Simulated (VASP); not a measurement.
SnSe2: single point with PBEsol

SnSe2:

```
Sn Se
1.0
     3.83006    0.00000    0.00000
    -1.91503    3.31692    0.00000
     0.00000    0.00000    6.13600
Sn Se
1 2
Direct
  0.00000 0.00000 0.00000
  0.33333 0.66667 0.24900
  0.66667 0.33333 0.75100
```

- Program: VASP 6.6.1
- Task: single point
- Functional: PBEsol
- Potentials or basis: VASP PAW PBE potentials, release 64 (Sn_d, Se)
- Cutoff: 500 eV
- k mesh: 6 × 6 × 4
- Occupations: fermi-dirac, width 0.05 eV
- Spin: no spin polarisation
- Dipole correction: no
- Further INCAR settings: ALGO = Normal; EDIFF = 1e-06; NBANDS = 20

```yaml
Pressure: 1.9 GPa
Largest_force: 0.542 eV/Å
Band_gap_on_the_k_mesh: 0.70 eV (least direct gap 0.90 eV)
```

Forces in eV/Å, atoms in the order of the input:
```
Sn   0.000  0.000  0.000
Se   0.000  0.000  0.542
Se   0.000  0.000 -0.542
```

Stress tensor (GPa, compression positive):
```
1.24 0.00 0.00
0.00 1.24 0.00
0.00 0.00 3.23
```

Levels at points of the mesh, in eV from the valence-band top:
```tsv
k point	band 11	band 12	band 13	band 14	band 15	band 16
(0.00, 0.00, 0.00)	-0.44	-0.44	0.00	0.90	2.77	4.51
(0.50, 0.00, 0.00)	-2.72	-1.23	-0.33	1.05	3.64	5.32
(0.00, 0.00, 0.50)	-0.83	-0.28	-0.28	2.29	2.73	4.24
(0.50, 0.00, 0.50)	-2.00	-0.87	-0.73	0.78	4.12	4.75
```

Wall time 39 s on 1 thread of Intel Xeon 8481C, with other jobs on the host, peak memory 0.2 GiB.

Caveat: semilocal functionals underestimate gaps, and a narrow one can read as zero; the PAW data sets were made with another functional, which shifts forces and pressure a little; spin-orbit coupling is left out, which moves the levels of the heavy elements; this functional lacks dispersion, which binds layers or chains, so the pressure and a relaxed spacing across them are unreliable. A k mesh can miss the band edges.
